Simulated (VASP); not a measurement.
Wanted: the native input for a VASP 6.6.1 run.

```yaml
Task: single point
Functional: PBEsol
Potentials_or_basis: VASP PAW PBE potentials, release 64 (Ti_sv)
Cutoff: 520 eV
k_mesh: 16 × 16 × 8
Occupations: fermi-dirac, width 0.1 eV
Spin: no spin polarisation
Dipole_correction: no
Further_INCAR_settings: ALGO = Normal; EDIFF = 1e-06; NBANDS = 19
```

The structure of Ti lies in POSCAR:

```
Ti
1.0
   -1.9257734616      1.5800588176      1.4098508509
    1.5800588176     -1.9257734616      1.4098508509
    3.5027326240      3.5027326240     -2.0430278544
Ti
2
Direct
    0.9584060301      0.0415939699      0.0000000000
    0.7915939699      0.2084060301      0.5000000000
```

The input as run:

INCAR

```
PREC = Accurate ; ENCUT = 520
EDIFF = 1E-6 ; ISMEAR = -1
SIGMA = 0.1 ; LREAL = F
LASPH = T ; NELM = 100
ALGO = Normal ; ISIF = 2
LWAVE = F ; LCHARG = T
GGA = PS ; LELF = T
LVHAR = T ; NBANDS = 19
```

KPOINTS

```
regular mesh
0
Gamma
  16 16 8
```

Potentials or basis: VASP PAW PBE potentials, release 64 (Ti_sv).

Run with:

```sh
$ cat potpaw_PBE.64/Ti_sv/POTCAR > POTCAR
$ mpirun -np 1 vasp_std > vasp.out
```

Results of the run:

```json
{
  "Pressure": "4.9 GPa",
  "Band gap on the k mesh": "zero (bands 12 and 13 overlap by 1.11 eV)"
}
```

Caveat: the cell stands under pressure; the PAW data sets were made with another functional, which shifts forces and pressure a little.

Run time: 4.9 min on 1 thread of Intel(R) Xeon(R) 6975P-C (Granite Rapids) (shared host), peak memory 0.38 GiB.
